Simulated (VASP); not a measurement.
Write the native input for VASP 6.6.1 that does the following.

```
Task                   : single point
Functional             : PBE
Potentials or basis    : VASP PAW PBE potentials, release 64 (Be, S, H)
Cutoff                 : 520 eV
k mesh                 : 2 × 2 × 2, shifted
Occupations            : gaussian, width 0.01 eV
Spin                   : collinear spin
Dipole correction      : no
Further INCAR settings : LREAL = Auto; ALGO = Normal; EDIFF = 1e-07; NBANDS = 90
```

The structure of Be16HS16 (a cell with a defect) lies in POSCAR:

```
Be16HS16
1.0
    4.8761188970      4.8761188970      4.8761188970
   -4.8761188970     -4.8761188970      4.8761188970
    4.8761188970     -4.8761188970     -4.8761188970
Be S H
16 16 1
Direct
    0.7505458926      0.2505458926      0.0000000000
    0.0036195846      0.0000000000      0.0000000000
    0.7500000000      0.5000000000      0.7500000000
    0.0000000000      0.2500000000      0.7500000000
    0.2494541074      0.0000000000      0.7494541074
    0.2494541074      0.7494541074      0.0000000000
    0.5000000000      0.5036195846      0.0000000000
    0.7505458926      0.0000000000      0.2505458926
    0.7500000000      0.7500000000      0.5000000000
   -0.0036195846      0.4963804154      0.4963804154
    0.2500000000      0.2500000000      0.5000000000
    0.5000000000      0.0000000000      0.5036195846
    0.5000000000      0.7494541074      0.7494541074
    0.0000000000      0.7500000000      0.2500000000
    0.2500000000      0.5000000000      0.2500000000
    0.5000000000      0.2505458926      0.2505458926
    0.7503775054      0.2503775054      0.7505105455
    0.0001330400      0.0000000000      0.7496224946
    0.7494894545      0.4998669600      0.4998669600
   -0.0001330400      0.2494894545      0.4998669600
    0.2496224946      0.0000000000      0.5001330400
    0.2463695511      0.7463695511      0.7463695511
    0.5000000000      0.5001330400      0.7496224946
    0.7536304489      0.0000000000      0.0000000000
    0.7503775054      0.7505105455      0.2503775054
   -0.0001330400      0.4998669600      0.2494894545
    0.2505105455      0.2503775054      0.2503775054
    0.5000000000      0.0000000000      0.2536304489
    0.5000000000      0.7496224946      0.5001330400
    0.0001330400      0.7496224946      0.0000000000
    0.2496224946      0.5001330400      0.0000000000
    0.5000000000      0.2536304489      0.0000000000
    0.5000000000      0.0000000000      0.0000000000
```

This cell differs from its parent crystal: with an interstitial atom, then relaxed in part.

The input as run:

INCAR

```
SYSTEM = Be16HS16
PREC = Accurate
ENCUT = 520
EDIFF = 1E-7
ISMEAR = 0
SIGMA = 0.01
LREAL = Auto
LASPH = .TRUE.
NELM = 150
ALGO = Normal
ISIF = 2
LWAVE = .FALSE.
LCHARG = .FALSE.
ISPIN = 2
MAGMOM = 0.091 0 0 0 0.091 0.091 0 0.091 0 0 0 0 0.091 0 0 0.091 0 0 0 0 0 0.091 0 0.091 0 0 0 0.091 0 0 0 0.091 0.091
LORBIT = 11
GGA = PE
NBANDS = 90
```

KPOINTS

```
Automatic mesh
0
Gamma
  2 2 2
  0.5 0.5 0.5
```

Potentials or basis: VASP PAW PBE potentials, release 64 (Be, S, H).

Run with:

```console
$ cat potpaw_PBE.64/Be/POTCAR potpaw_PBE.64/S/POTCAR potpaw_PBE.64/H/POTCAR > POTCAR
$ mpirun -np 1 vasp_std > vasp.out
```

Results of the run:

* Pressure: 0.7 GPa
* Largest force: 0.020 eV/Å
* Band gap on the k mesh: 1.31 eV
* Net moment: 1.00 μB per cell
* Site moments: Be +0.01, +0.03, +0.00 (each value once); S +0.00, +0.02 (each value once); H +0.29 μB
* Valence electrons inside the program's atomic spheres: Be 1.01, 1.04, 1.02 (each value once); S 3.83, 3.81 (each value once); H 0.46

Caveat: the cell differs from its parent crystal (with an interstitial atom, then relaxed in part).

Wall time 5 min on 1 thread of Intel(R) Xeon(R) 6975P-C (Granite Rapids), with other jobs on the host, peak memory 0.79 GiB.
